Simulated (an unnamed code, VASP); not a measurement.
## Two plane-wave programs on BaTiO3

File INCAR:

```
ALGO = Normal
EDIFF = 1E-6
ENCUT = 1340
GGA = RE
GGA_COMPAT = False
ISIF = 2
ISMEAR = -1
IVDW = 13
LASPH = True
LCHARG = False
LREAL = False
LWAVE = False
NBANDS = 28
NELM = 120
PREC = Accurate
SIGMA = 0.05
```

The input KPOINTS:

```
k-points
0
Gamma
  7 7 7
```

The input POSCAR:

```
BaTiO3
1.0
    4.0262895137      0.0000000000      0.0000000000
    0.0000000000      4.0262895137      0.0000000000
    0.0000000000      0.0000000000      4.0446100470
Ba Ti O
1 1 3
Direct
    0.0000000000      0.0000000000      0.0000000000
    0.5000000000      0.5000000000      0.4900000000
    0.0000000000      0.5000000000      0.5170000000
    0.5000000000      0.0000000000      0.5170000000
    0.5000000000      0.5000000000      0.0190000000
```

Contents of input.yaml:

```yaml
crystal:
  lattice:
    - [4.0262895137, 0.0, 0.0]
    - [0.0, 4.0262895137, 0.0]
    - [0.0, 0.0, 4.044610047]
  atoms:
    - { symbol: Ba, position: [0.0, 0.0, 0.0] }
    - { symbol: Ti, position: [0.5, 0.5, 0.49] }
    - { symbol: O, position: [0.0, 0.5, 0.517] }
    - { symbol: O, position: [0.5, 0.0, 0.517] }
    - { symbol: O, position: [0.5, 0.5, 0.019] }
hamiltonian:
  xc: revpbe
  pseudopotentials: { kind: paw }
  dispersion: d4
kpoints:
  mp_grid: { grid: [7, 7, 7] }
scf:
  occupations: { method: fermi_dirac, width: 0.05 }
output:
  forces: true
  stress: true
  eigenvalues: true
```

Alike in both runs: task single point; functional revPBE; dispersion D4; k mesh 7 × 7 × 7; occupations fermi-dirac, width 0.05 eV; no spin polarisation.

|  | VASP | unnamed code |
| --- | --- | --- |
| version | VASP 6.6.1 | unnamed code |
| potentials or method | VASP PAW PBE potentials, release 64 (Ba_sv, Ti_sv, O_h) | unnamed-code PAW |
| plane-wave cutoff (eV) | 1340 | 420 |
| valence electrons in the cell | 40 | 40 |

The unnamed code gave:

* gap on the k mesh at the Fermi level (eV): 1.91
* least direct gap on the mesh (eV): 2.09
* pressure (GPa): -2.9
* traceless stress, the component that is largest in VASP (GPa): 0.55
* rms of the force components (eV/Å): 0.141

Problem. Estimate VASP's values.

Solution. gap on the k mesh at the Fermi level (eV): 1.85; least direct gap on the mesh (eV): 2.06; pressure (GPa): -1.5; traceless stress, the component that is largest in VASP (GPa): 0.54; rms of the force components (eV/Å): 0.140.

VASP's potentials were made for PBE, not for revPBE. Atom by atom the forces differ by 0.010 eV/Å (rms over components).

Neither program's run includes spin-orbit coupling. Noted on the unnamed code's run: odd divisions of the mesh miss points on the zone boundary, where band edges often lie, so the gap on the mesh can be too wide.

Cost of the runs:

- unnamed code: 2.5 s of wall time on 2 threads of an Intel Xeon Platinum 8488C (Sapphire Rapids), started by `dft run input.yaml --threads 2 --pin off --max-ram 5120MiB --backend cpu --events-out ev --progress --plain --runs-dir out`.

Each run was timed once on a host shared with other jobs, which can slow it. A time includes anything else that the run computed. The unnamed code was a development build.
